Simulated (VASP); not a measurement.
# Cs8MgSn8I24 (a cell with a defect): single point with PBEsol

Cs8MgSn8I24 (a cell with a defect):

```xyz
41
Lattice="12.3145 0.0000 0.0000 0.0000 12.3145 0.0000 0.0000 0.0000 12.3145" Properties=species:S:1:pos:R:3 pbc="T T T"
Cs   12.2855    0.1925    0.0193
Cs   12.3144    0.3163    6.1599
Cs    0.0009    5.9439   12.2924
Cs    0.0101    5.8394    6.1377
Cs    6.1584    0.3085   12.3129
Cs    6.1673    0.7943    6.1720
Cs    6.1369    5.8311   12.3004
Cs    6.1573    5.3490    6.1458
Sn    3.0520    3.0553    3.0500
Sn    3.0585    3.0706    9.2533
Sn    2.9865    9.2128    2.9840
Sn    3.0283    9.2301    9.2829
Sn    9.2549    3.0731    3.0597
Sn    9.2632    3.0874    9.2631
Sn    9.2840    9.2283    3.0277
Sn    9.3249    9.2447    9.3245
I     3.0612    3.0611   12.3106
I     3.0432    3.0707    6.1539
I     3.2598    9.2310   12.3006
I     3.3615    9.2145    6.1401
I     9.2534    3.0772    0.0031
I     9.2777    3.0773    6.1598
I     9.0576    9.2366    0.0113
I     8.9447    9.2315    6.1636
I    12.3122    3.0672    3.0713
I     0.0029    3.0752    9.2409
I    12.3029    9.2311    3.2475
I     0.0084    9.2236    9.0571
I     6.1559    3.0652    3.0333
I     6.1595    3.0777    9.2790
I     6.1446    9.2286    3.3662
I     6.1636    9.2316    8.9484
I     3.0925   12.2915    3.0944
I     3.1098   12.3023    9.1985
I     3.0881    6.1449    3.0829
I     3.1048    6.1521    9.2119
I     9.2118   12.3043    3.1081
I     9.2232   12.3128    9.2258
I     9.2055    6.1543    3.1107
I     9.2186    6.1655    9.2268
Mg    6.1523    9.2274    6.1558
```

| Property | Result |
| --- | --- |
| Program | VASP 6.6.1 |
| Task | single point |
| Functional | PBEsol |
| Potentials or basis | VASP PAW PBE potentials, release 64 (Cs_sv, Sn_d, I, Mg) |
| Cutoff | 400 eV |
| k mesh | 1 × 1 × 1, shifted |
| Occupations | fermi-dirac, width 0.05 eV |
| Spin | no spin polarisation |

- Largest force: 0.025 eV/Å

Forces on the atoms (eV/Å):
```
Cs   0.003  0.011  0.000
Cs   0.002 -0.007  0.001
Cs  -0.001 -0.009  0.001
Cs  -0.001  0.002 -0.002
Cs   0.001 -0.004  0.001
Cs   0.003 -0.023  0.000
Cs  -0.001  0.004  0.002
Cs  -0.003  0.025 -0.004
Sn   0.005  0.000  0.005
Sn   0.003 -0.001 -0.001
Sn   0.002  0.002 -0.002
Sn  -0.006 -0.001 -0.003
Sn  -0.002 -0.001  0.002
Sn  -0.004  0.002 -0.005
Sn  -0.002  0.001  0.000
Sn   0.001  0.000  0.003
I    0.001 -0.004 -0.001
I   -0.018  0.001 -0.003
I    0.009  0.001 -0.006
I    0.001 -0.002  0.019
I    0.000  0.000  0.001
I    0.016  0.002  0.002
I   -0.007  0.001 -0.012
I   -0.002  0.002  0.018
I   -0.002 -0.004 -0.001
I    0.003 -0.002  0.001
I   -0.005 -0.001  0.007
I   -0.001  0.001 -0.007
I   -0.003  0.000 -0.013
I    0.000  0.002  0.016
I    0.002 -0.002 -0.007
I    0.006  0.002 -0.009
I   -0.001 -0.002  0.000
I    0.001  0.001 -0.005
I    0.002 -0.006 -0.001
I    0.004  0.002 -0.001
I   -0.002  0.003  0.004
I   -0.004  0.001 -0.004
I    0.000  0.000  0.003
I   -0.003  0.001 -0.002
Mg   0.004  0.001  0.004
```

Levels at points of the mesh, in eV from the Fermi level:
```tsv
k point	band 173	band 174	band 175	band 176	band 177	band 178	band 179	band 180
(0.25, 0.25, 0.25)	-1.40	-1.29	-1.27	-1.02	1.04	1.08	1.25	1.34
```

It took 21 min on 1 thread of Intel Xeon 8259CL, on a shared host, peak memory 1.1 GiB.

Caveat: the cell carries a net charge on a neutralising background, which shifts energy and pressure; the cell is charged against a uniform background, so pressure and absolute levels hang on convention; the PAW data sets were made with another functional, which shifts forces and pressure a little; spin-orbit coupling is left out, which moves the levels of the heavy elements.
